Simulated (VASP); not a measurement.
# MnO in VASP: a series of runs

Runs on MnO. Level: PBE+D3(BJ). Tasks: single point.

Everything below comes from runs of VASP 6.6.1. Logs are shortened: lines on timing, memory, paths and dates and some standing lists are left out, and cuts for length are marked.

### 1 The cell of the first run

The cell holds a slab with vacuum, 4 atoms: a = 3.236 Å, b = 3.236 Å, c = 20.181 Å, α = 90.00°, β = 90.00°, γ = 90.00°.

### 2 Single point, PBE+D3(BJ), collinear spin, ferromagnetic start

INCAR reads:

```
SYSTEM = MnO
PREC = Accurate
ENCUT = 520
EDIFF = 1E-6
ISMEAR = 0
SIGMA = 0.05
LREAL = .False.
LASPH = .True.
NELM = 200
ALGO = Normal
ISIF = 2
LWAVE = .False.
LCHARG = .True.
ISPIN = 2
MAGMOM = 0.75 0.75 0 0
LORBIT = 11
LMAXMIX = 4
LDIPOL = .True.
IDIPOL = 3
DIPOL = 0.5 0.5 0.500
GGA = PE
IVDW = 12
LELF = .True.
LVHAR = .True.
LVACPOTAV = .True.
NBANDS = 31
GGA_COMPAT = .False.
NELMDL = -8
```

KPOINTS reads:

```
regular mesh
0
Gamma
  8 8 1
  0 0 0
```

POSCAR reads:

```
MnO
1.0
    3.2362983120      0.0000000000      0.0000000000
    0.0000000000      3.2362983120      0.0000000000
    0.0000000000      0.0000000000     20.1813674973
Mn O
2 2
Direct
    0.0000000000      0.0000000000      0.5000000000
    0.5000000000      0.5000000000      0.5000000000
    0.0000000000      0.5000000000      0.5540440953
    0.5000000000      0.0000000000      0.4459559047
```

Potentials or basis: VASP PAW PBE potentials, release 64 (Mn_pv, O).

Run with:

```
$ cat potpaw_PBE.64/Mn_pv/POTCAR potpaw_PBE.64/O/POTCAR > POTCAR
$ mpirun -np 1 vasp_std > vasp.out
```

OUTCAR:

```text
SYSTEM = MnO
   PREC = Accurate
   ENCUT = 520
   EDIFF = 1E-6
   ISMEAR = 0
   LREAL = .False.
   LASPH = .True.
   NELM = 200
   ISIF = 2
   ISPIN = 2
   LORBIT = 11
   GGA = PE
   IVDW = 12
   NELMDL = -8
 IVDW          = 12

 ion  position               nearest neighbor table
   1  0.000  0.000  0.500-   3 1.95   4 1.95   3 1.95   4 1.95   2 2.29   2 2.29   2 2.29   2 2.29

   2  0.500  0.500  0.500-   3 1.95   4 1.95   4 1.95   3 1.95   1 2.29   1 2.29   1 2.29   1 2.29

   3  0.000  0.500  0.554-   1 1.95   2 1.95   1 1.95   2 1.95
   4  0.500  0.000  0.446-   1 1.95   2 1.95   2 1.95   1 1.95

  LATTYP: Found a simple tetragonal cell.
 ALAT       =     3.2362983120
 C/A-ratio  =     6.2359416691

  Lattice vectors:

 A1 = (   3.2362983120,   0.0000000000,   0.0000000000)
 A2 = (   0.0000000000,   3.2362983120,   0.0000000000)
 A3 = (   0.0000000000,   0.0000000000,  20.1813674973)

Analysis of symmetry for initial positions (statically):
=====================================================================
 Subroutine PRICEL returns:
 Original cell was already a primitive cell.

 Routine SETGRP: Setting up the symmetry group for a
 simple tetragonal supercell.

 Subroutine GETGRP returns: Found 16 space group operations
 (whereof  8 operations were pure point group operations)
 out of a pool of 16 trial point group operations.

The static configuration has the point symmetry D_2d.
 The point group associated with its full space group is D_4h.

Analysis of symmetry for dynamics (positions and initial velocities):
=====================================================================
 Subroutine PRICEL returns:
 Original cell was already a primitive cell.

 Routine SETGRP: Setting up the symmetry group for a
 simple tetragonal supercell.

 Subroutine GETGRP returns: Found 16 space group operations
 (whereof  8 operations were pure point group operations)
 out of a pool of 16 trial point group operations.

The dynamic configuration has the point symmetry D_2d.
 The point group associated with its full space group is D_4h.

Analysis of structural, dynamic, and magnetic symmetry:
=====================================================================
 Subroutine PRICEL returns:
 Original cell was already a primitive cell.

 Routine SETGRP: Setting up the symmetry group for a
 simple tetragonal supercell.

 Subroutine GETGRP returns: Found 16 space group operations
 (whereof  8 operations were pure point group operations)
 out of a pool of 16 trial point group operations.

The overall configuration has the point symmetry D_2d.
 The point group associated with its full space group is D_4h.

 Subroutine INISYM returns: Found 16 space group operations
 (whereof  8 operations are pure point group operations),
 and found     1 'primitive' translations

----------------------------------------------------------------------------------------

                                     Primitive cell

  volume of cell :     211.3721

  direct lattice vectors                    reciprocal lattice vectors
     3.236298312  0.000000000  0.000000000     0.308995001  0.000000000  0.000000000
     0.000000000  3.236298312  0.000000000     0.000000000  0.308995001  0.000000000
     0.000000000  0.000000000 20.181367497     0.000000000  0.000000000  0.049550656

  length of vectors
     3.236298312  3.236298312 20.181367497     0.308995001  0.308995001  0.049550656

  position of ions in fractional coordinates (direct lattice)
     0.000000000  0.000000000  0.500000000
     0.500000000  0.500000000  0.500000000
     0.000000000  0.500000000  0.554044095
     0.500000000  0.000000000  0.445955905

  ion indices of the primitive-cell ions
   primitive index   ion index
                 1           1
                 2           2
                 3           3
                 4           4

----------------------------------------------------------------------------------------

 KPOINTS: regular mesh

Automatic generation of k-mesh.
 Grid dimensions read from file:
[... 28 lines left out ...]
  0.250000  0.125000  0.000000      8.000000
  0.375000  0.125000  0.000000      8.000000
  0.500000  0.125000  0.000000      4.000000
  0.250000  0.250000  0.000000      4.000000
  0.375000  0.250000  0.000000      8.000000
  0.500000  0.250000  0.000000      4.000000
  0.375000  0.375000  0.000000      4.000000
  0.500000  0.375000  0.000000      4.000000
  0.500000  0.500000  0.000000      1.000000
   k-points           NKPTS =     15   k-points in BZ     NKDIM =     15   number of bands    NBANDS=     31
   number of dos      NEDOS =    301   number of ions     NIONS =      4
   total plane-waves  NPLWV =  86400
   dimension x,y,z NGX =    24 NGY =   24 NGZ =  150
   dimension x,y,z NGXF=    48 NGYF=   48 NGZF=  300
   ions per type =               2   2
   NGX,Y,Z   is equivalent  to a cutoff of  12.33, 12.33, 12.36 a.u.
   NGXF,Y,Z  is equivalent  to a cutoff of  24.66, 24.66, 24.71 a.u.
 SYSTEM =  MnO
   PREC   = accura    normal or accurate (medium, high low for compatibility)
   ISTART =      0    job   : 0-new  1-cont  2-samecut
   ICHARG =      2    charge: 1-file 2-atom 10-const
   ISPIN  =      2    spin polarized calculation?
   LNONCOLLINEAR =      F non collinear calculations
   LSORBIT =      F    spin-orbit coupling
   LASPH  =      T    aspherical Exc in radial PAW
   ENCUT  =  520.0 eV  38.22 Ry    6.18 a.u.   6.02  6.02 37.52*2*pi/ulx,y,z
   NELM   =    200;   NELMIN=  2; NELMDL= -8     # of ELM steps
   EDIFF  = 0.1E-05   stopping-criterion for ELM
   LREAL  =      F    real-space projection
   EDIFFG = 0.1E-04   stopping-criterion for IOM
   NSW    =      0    number of steps for IOM
   IBRION =     -1    ionic relax: 0-MD 1-quasi-New 2-CG
   NFREE  =      0    steps in history (QN), initial steepest desc. (CG)
   ISIF   =      2    stress and relaxation
   ISYM   =      2    0-nonsym 1-usesym 2-fastsym
   POTIM  = 0.5000    time-step for ionic-motion
   TEBEG  =    0.0;   TEEND  =   0.0 temperature during run
   PSTRESS=    0.0 pullay stress
   NELECT =      38.0000    total number of electrons
   NUPDOWN=      -1.0000    fix difference up-down
   EMIN   =  10.00;   EMAX   =-10.00  energy-range for DOS
   EFERMI =   0.00;   METHOD = LEGACY
   ISMEAR =     0;   SIGMA  =   0.05  broadening in eV -4-tet -1-fermi 0-gaus
   EFERMI_NEDOS =   21; number of points for ismear=-14 and -15
   IALGO  =     38    algorithm
   IMIX   =      4    mixing-type and parameters
     AMIX     =   0.40;   BMIX     =  1.00
     AMIX_MAG =   1.60;   BMIX_MAG =  1.00
  volume/ion in A,a.u.               =      52.84       356.60
  Fermi-wavevector in a.u.,A,eV,Ry     =   0.923961  1.746032 11.615338  0.853703
  Thomas-Fermi vector in A             =   2.049654
   LORBIT       =     11    0 simple, 1 ext, 2 COOP (PROOUT), +10 PAW based schemes
   GGA     = PE    functional components
   LHFCALC =     F    Hartree Fock is set to
   AEXX    =    0.0000 exact exchange contribution
   IVDW    =    12    specifies the selected vdW correction
   LEPSILON=     F    determine dielectric tensor
   LRPA    =     F    only Hartree local field effects (RPA)
 spin polarized calculation
 Gauss-broadening in eV      SIGMA  =   0.05
  energy-cutoff  :      520.00
  volume of cell :      211.37
 maximum number of plane-waves:      5744
   NGX = 13   NGY = 13   NGZ = 75

 number of electron      38.0000060 magnetization       0.8070319

 dipolmoment           0.000000      0.000000      0.000000 electrons x Angstroem

 Free energy of the ion-electron system (eV)
  ---------------------------------------------------
  ext. energy  EPLUGINS =         0.00000000
  ---------------------------------------------------
  free energy    TOTEN  =       -30.62651401 eV

  energy without entropy =      -30.62404181  energy(sigma->0) =      -30.62527791

 E-fermi :  -2.9257     XC(G=0):  -2.8780

 val. band max:       -2.9257425391   @ k =   0.3750   0.1250   0.0000
 cond. band min:      -2.8751038171   @ k =   0.2500   0.2500   0.0000
 fundamental gap:      0.0506387220
 Fermi energy:        -2.9257264467

 spin component 1

 k-point     1 :       0.0000    0.0000    0.0000
  band No.  band energies     occupation
      1     -52.1403      1.00000
      2     -52.1403      1.00000
      3     -51.5771      1.00000
      4     -51.3997      1.00000
      5     -51.3997      1.00000
      6     -51.3564      1.00000
[... 499 lines left out ...]
     30       8.0974      0.00000
     31       8.8003      0.00000
 Fermi energy:        -2.9257264467

 spin component 2

 k-point     1 :       0.0000    0.0000    0.0000
  band No.  band energies     occupation
      1     -51.7019      1.00000
      2     -51.7019      1.00000
      3     -51.1419      1.00000
      4     -50.9493      1.00000
      5     -50.9493      1.00000
      6     -50.9167      1.00000
[... 499 lines left out ...]
     30       8.1344      0.00000
     31       8.8116      0.00000

------------------------ aborting loop because EDIFF is reached ----------------------------------------

 Edisp (eV)   -0.41707

 E8    (eV) :    -0.1743

  FORCE on cell =-STRESS in cart. coord.  units (eV):
  Direction    XX          YY          ZZ          XY          YZ          ZX
  --------------------------------------------------------------------------------------
  -------------------------------------------------------------------------------------
  Total      -0.00619    -0.00619    -0.04155     0.00000     0.00000     0.00000
  in kB      -0.04695    -0.04695    -0.31494     0.00000     0.00000     0.00000
  external pressure =       -0.14 kB  Pullay stress =        0.00 kB

 VOLUME and BASIS-vectors are now :
 -----------------------------------------------------------------------------
  energy-cutoff  :      520.00
  volume of cell :      211.37
      direct lattice vectors                 reciprocal lattice vectors
     3.236298312  0.000000000  0.000000000     0.308995001  0.000000000  0.000000000
     0.000000000  3.236298312  0.000000000     0.000000000  0.308995001  0.000000000
     0.000000000  0.000000000 20.181367497     0.000000000  0.000000000  0.049550656

 POSITION                                       TOTAL-FORCE (eV/Angst)
 -----------------------------------------------------------------------------------
      0.00000      0.00000     10.09068        -0.000000     -0.000000     -0.000000
      1.61815      1.61815     10.09068         0.000000     -0.000000     -0.000000
      0.00000      1.61815     11.18137         0.000000      0.000000      0.010902
      1.61815      0.00000      9.00000         0.000000     -0.000000     -0.010902
 -----------------------------------------------------------------------------------
    total drift:                                0.000000      0.000000     -0.000000

  FREE ENERGIE OF THE ION-ELECTRON SYSTEM (eV)
  ---------------------------------------------------
  free  energy   TOTEN  =       -31.0435800859 eV

  energy  without entropy=      -31.0411078892  energy(sigma->0) =      -31.04234399

 vacuum level on the upper side and lower side of the slab         2.444         2.444

 total charge

# of ion       s       p       d       tot
------------------------------------------
    1        0.309   6.390   5.338  12.037
    2        0.309   6.390   5.338  12.037
    3        1.578   3.365   0.000   4.943
    4        1.578   3.365   0.000   4.943
--------------------------------------------------
tot          3.774  19.511  10.675  33.960

 magnetization (x)

# of ion       s       p       d       tot
------------------------------------------
    1        0.004   0.005   0.405   0.414
    2        0.004   0.005   0.405   0.414
    3        0.000  -0.023   0.000  -0.023
    4        0.000  -0.023   0.000  -0.023
--------------------------------------------------
tot          0.009  -0.036   0.810   0.782
```

Run time: 6.8 min. Hardware: 1 thread of Oxide Virtual Turin-like, shared host; peak memory 0.4 GiB.

Results:

```yaml
Free_energy: -31.0436 eV
Largest_force: 0.011 eV/Å
Net_moment: 0.81 μB per cell
Site_moments: Mn +0.41; O -0.02 μB
Valence_electrons_inside_the_program's_atomic_spheres: Mn 12.04; O 4.94
Dispersion_energy_per_atom: -0.104 eV
```

Forces on the atoms (eV/Å):
```
Mn   0.000  0.000  0.000
Mn   0.000  0.000  0.000
O    0.000  0.000  0.011
O    0.000  0.000 -0.011
```

Levels at points of the mesh, in eV from the Fermi level:
Spin up:
```csv
k point,band 18,band 19,band 20,band 21,band 22,band 23
"(0.00, 0.00, 0.00)",-0.03,0.63,0.75,0.75,1.06,1.47
"(0.50, 0.00, 0.00)",-1.73,-0.95,-0.95,1.36,1.36,1.47
"(0.50, 0.50, 0.00)",-2.53,-0.36,-0.36,0.31,0.31,1.42
```
Spin down:
```csv
k point,band 15,band 16,band 17,band 18,band 19,band 20,band 21,band 22
"(0.00, 0.00, 0.00)",-4.08,-0.18,0.23,0.38,1.06,1.06,1.12,1.32
"(0.50, 0.00, 0.00)",-1.55,-1.55,-1.37,-1.37,-0.46,-0.46,1.58,1.58
"(0.50, 0.50, 0.00)",-2.29,-2.29,-2.26,-2.26,0.20,0.20,0.65,0.65
```

Caveat: semilocal functionals often make such compounds metallic where correlation or magnetic order opens a gap, which also shifts bond lengths. With open d or f shells a metallic result of PBE can be an artefact of self-interaction; +U or a hybrid may open a gap.

(Part 1 of 2 ends here.)
